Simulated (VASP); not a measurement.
# V (R-3m) in VASP: electric field gradients with PBE

Aim: the electric field gradients of V with PBE.

All numbers are computed with VASP 6.6.1; they aren't measurements. Logs are shortened: lines on timing, memory, paths and dates and some standing lists are left out, and cuts for length are marked.

## (1) The cell of the first run

It takes space group R-3m (No. 166, trigonal). The conventional cell has a = 3.446 Å, b = 3.446 Å, c = 4.284 Å, α = 90.00°, β = 90.00°, γ = 120.00°. Within 3.2 Å of V (site symmetry -3m) lie 6 V at 2.45 Å.

This isn't the form of V at room conditions, which is bcc.

## (2) Electric field gradients, PBE, collinear spin, ferromagnetic start

Contents of INCAR:

```
SYSTEM = V
PREC = Accurate
ENCUT = 400
EDIFF = 1E-8
ISMEAR = 1
SIGMA = 0.01
LREAL = .False.
LASPH = .True.
NELM = 300
ALGO = All
ISIF = 2
LWAVE = .False.
LCHARG = .False.
ISPIN = 2
MAGMOM = 1.5
LORBIT = 11
LMAXMIX = 4
GGA = PE
LEFG = .True.
NBANDS = 16
GGA_COMPAT = .False.
ISEARCH = 1
KPAR = 4
```

Contents of KPOINTS:

```
Automatic mesh
0
Gamma
  14 14 14
  0 0 0
```

Contents of POSCAR:

```
V
1.0
    2.4487986509      0.0122439932      0.0122439932
    0.0122439932      2.4487986509      0.0122439932
    0.0122439932      0.0122439932      2.4487986509
V
1
Direct
    0.0000000000      0.0000000000      0.0000000000
```

Potentials or basis: VASP PAW PBE potentials, release 64 (V_sv).

The run is started by

```bash
> cat potpaw_PBE.64/V_sv/POTCAR > POTCAR
> mpirun -np 4 vasp_std > vasp.out
```

OUTCAR:

```text
SYSTEM = V
   PREC = Accurate
   ENCUT = 400
   EDIFF = 1E-8
   ISMEAR = 1
   LREAL = .False.
   LASPH = .True.
   NELM = 300
   ISIF = 2
   ISPIN = 2
   LORBIT = 11
   GGA = PE

 ion  position               nearest neighbor table
   1  0.000  0.000  0.000-

  LATTYP: Found a trigonal (rhomboedric) cell.
 ALAT       =     2.4488598701
 COS(alpha) =     0.0100244987

  Lattice vectors:

 A1 = (   2.4487986509,   0.0122439932,   0.0122439932)
 A2 = (   0.0122439932,   2.4487986509,   0.0122439932)
 A3 = (   0.0122439932,   0.0122439932,   2.4487986509)

Analysis of symmetry for initial positions (statically):
=====================================================================
 Subroutine PRICEL returns:
 Original cell was already a primitive cell.

 Routine SETGRP: Setting up the symmetry group for a
 trigonal (rhombohedral) supercell.

 Subroutine GETGRP returns: Found 12 space group operations
 (whereof 12 operations were pure point group operations)
 out of a pool of 12 trial point group operations.

The static configuration has the point symmetry D_3d.

Analysis of symmetry for dynamics (positions and initial velocities):
=====================================================================
 Subroutine PRICEL returns:
 Original cell was already a primitive cell.

 Routine SETGRP: Setting up the symmetry group for a
 trigonal (rhombohedral) supercell.

 Subroutine GETGRP returns: Found 12 space group operations
 (whereof 12 operations were pure point group operations)
 out of a pool of 12 trial point group operations.

The dynamic configuration has the point symmetry D_3d.

Analysis of structural, dynamic, and magnetic symmetry:
=====================================================================
 Subroutine PRICEL returns:
 Original cell was already a primitive cell.

 Routine SETGRP: Setting up the symmetry group for a
 trigonal (rhombohedral) supercell.

 Subroutine GETGRP returns: Found 12 space group operations
 (whereof 12 operations were pure point group operations)
 out of a pool of 12 trial point group operations.

The overall configuration has the point symmetry D_3d.

 Subroutine INISYM returns: Found 12 space group operations
 (whereof 12 operations are pure point group operations),
 and found     1 'primitive' translations

[... 147 lines left out ...]
 Fermi energy:         8.8712741034

 spin component 1

 k-point     1 :       0.0000    0.0000    0.0000
  band No.  band energies     occupation
      1     -55.0152      1.00000
      2     -28.2798      1.00000
      3     -28.2798      1.00000
      4     -28.2673      1.00000
      5       2.4892      1.00000
      6       6.7128      1.00000
[... 435 lines left out ...]
      5       5.0149      1.00000
      6       7.4705      1.00000
[... 8 lines left out ...]
     15      35.2462      0.00000
     16      38.5319      0.00000

 [... further k-points ...]

 spin component 2

 k-point     1 :       0.0000    0.0000    0.0000
  band No.  band energies     occupation
      1     -55.0152      1.00000
      2     -28.2797      1.00000
      3     -28.2797      1.00000
      4     -28.2672      1.00000
      5       2.4892      1.00000
      6       6.7129      1.00000
[... 435 lines left out ...]
      5       5.0150      1.00000
      6       7.4706      1.00000
[... 8 lines left out ...]
     15      35.2463      0.00000
     16      38.5319      0.00000

 [... further k-points ...]

------------------------ aborting loop because EDIFF is reached ----------------------------------------

  FORCE on cell =-STRESS in cart. coord.  units (eV):
  Direction    XX          YY          ZZ          XY          YZ          ZX
  --------------------------------------------------------------------------------------
  -------------------------------------------------------------------------------------
  Total       -0.1617646     -0.1617646     -0.1617646      0.1334550      0.1334550      0.1334550
  in kB      -17.6509198    -17.6509198    -17.6509198     14.5619221     14.5619221     14.5619221
  external PRESSURE =     -17.6509198 kB  Pullay stress =       0.0000000 kB

 VOLUME and BASIS-vectors are now :
 -----------------------------------------------------------------------------
  energy-cutoff  :      400.00
  volume of cell :       14.68
      direct lattice vectors                 reciprocal lattice vectors
     2.448798651  0.012243993  0.012243993     0.408383823 -0.002031760 -0.002031760
     0.012243993  2.448798651  0.012243993    -0.002031760  0.408383823 -0.002031760
     0.012243993  0.012243993  2.448798651    -0.002031760 -0.002031760  0.408383823

 POSITION                                       TOTAL-FORCE (eV/Angst)
 -----------------------------------------------------------------------------------
      0.00000      0.00000      0.00000        -0.000000     -0.000000      0.000000
 -----------------------------------------------------------------------------------
    total drift:                               -0.000000     -0.000000      0.000000

  FREE ENERGIE OF THE ION-ELECTRON SYSTEM (eV)
  ---------------------------------------------------
  free  energy   TOTEN  =        -8.1315536915 eV

  energy  without entropy=       -8.1315467976  energy(sigma->0) =       -8.13155139

 Electric field gradients (V/A^2)
---------------------------------------------------------------------
 ion       V_xx      V_yy      V_zz      V_xy      V_xz      V_yz
---------------------------------------------------------------------
   1      -0.000     0.000    -0.000     0.089     0.089     0.089
---------------------------------------------------------------------

 Electric field gradients after diagonalization (V/A^2)
 (convention: |V_zz| > |V_xx| > |V_yy|)
----------------------------------------------------------------------
 ion       V_xx      V_yy      V_zz     asymmetry (V_yy - V_xx)/ V_zz
----------------------------------------------------------------------
   1      -0.089    -0.089     0.179       0.000
----------------------------------------------------------------------

           NMR quadrupolar parameters

 Cq : quadrupolar parameter    Cq=e*Q*V_zz/h
 eta: asymmetry parameters     (V_yy - V_xx)/ V_zz
 Q  : nuclear electric quadrupole moment in mb (millibarn)
----------------------------------------------------------------------
 ion       Cq(MHz)       eta       Q (mb)
----------------------------------------------------------------------
   1       0.000       0.000       1.000
----------------------------------------------------------------------

 total charge

# of ion       s       p       d       tot
------------------------------------------
    1        2.348   6.161   3.217  11.726

 magnetization (x)

# of ion       s       p       d       tot
------------------------------------------
    1        0.000   0.000   0.000   0.000
```

stdout:

```text
POSCAR found type information on POSCAR V
 POSCAR found :  1 types and       1 ions
 scaLAPACK will be used
 LDA part: xc-table for (Slater+PW92), standard interpolation
 POSCAR, INCAR and KPOINTS ok, starting setup
 FFT: planning ... GRIDC
 FFT: planning ... GRID_SOFT
[... 89 lines left out ...]
  steps along line     -0.81428E-04   0.81428E-04   0.81428E+00   0.55097E+00   0.55113E+00
  energies along line   0.12520E-11  -0.12520E-11  -0.32696E-08  -0.25926E-08  -0.25933E-08
 trl  37    -0.813155367749E+01   -0.25932E-08   -0.33490E-08  4608   0.154E-07   0.474E-08
 gam= 0.304 g(H,U,f)=  0.291E-08 0.815E-09 0.261E-09 ort(H,U,f) =-0.119E-08 0.131E-08 0.470E-09
 gam= 0.304 trial= 0.788  step= -0.3109 mean=  0.7880
  continued last = 1.773  step=  1.6380 harm=  3.0659 4th-ord=  1.6380
  continued last = 1.182  step=-10.2096 harm=-10.2096 4th-ord= -0.0995
  continued last = 0.350  step=  1.9274 harm=-10.2096 4th-ord=  1.9274 spline=  1.7729
```

Run time: 22 s. Hardware: 4 MPI ranks of Intel Xeon 6975P-C (Granite Rapids), shared host; peak memory 0.25 GiB.

What came out:

```
Free energy                                           : -8.1316 eV
Pressure                                              : -1.8 GPa
Net moment                                            : 0.00 μB per cell
Largest electric field gradient by atom               : V +0.18 V/Å²
Valence electrons inside the program's atomic spheres : V 11.73
```

Stress tensor (GPa, compression positive):
```
-1.77  1.46  1.46
 1.46 -1.77  1.46
 1.46  1.46 -1.77
```

Levels at points of the mesh, in eV from the Fermi level:
Spin up:
| k point | band 5 | band 6 | band 7 | band 8 | band 9 | band 10 |
| --- | --- | --- | --- | --- | --- | --- |
| (0.00, 0.00, 0.00) | -6.38 | -2.16 | -2.16 | 3.48 | 3.48 | 3.49 |
| (0.50, 0.00, 0.00) | -2.27 | -1.39 | -0.21 | 1.49 | 1.51 | 3.66 |
| (0.50, 0.50, 0.00) | -3.58 | -0.73 | 1.92 | 1.95 | 4.71 | 5.97 |
| (0.50, 0.50, 0.50) | -2.04 | -1.92 | -1.92 | 4.82 | 4.82 | 10.33 |
Spin down:
| k point | band 5 | band 6 | band 7 | band 8 | band 9 | band 10 |
| --- | --- | --- | --- | --- | --- | --- |
| (0.00, 0.00, 0.00) | -6.38 | -2.16 | -2.16 | 3.48 | 3.48 | 3.49 |
| (0.50, 0.00, 0.00) | -2.27 | -1.39 | -0.21 | 1.49 | 1.51 | 3.66 |
| (0.50, 0.50, 0.00) | -3.58 | -0.73 | 1.92 | 1.95 | 4.71 | 5.97 |
| (0.50, 0.50, 0.50) | -2.04 | -1.92 | -1.92 | 4.82 | 4.82 | 10.33 |

Caveat: the moments typed at the start vanished in this run; without QUAD_EFG the Cq values of the log hold for a quadrupole moment of 1 mb, not for the nuclei.
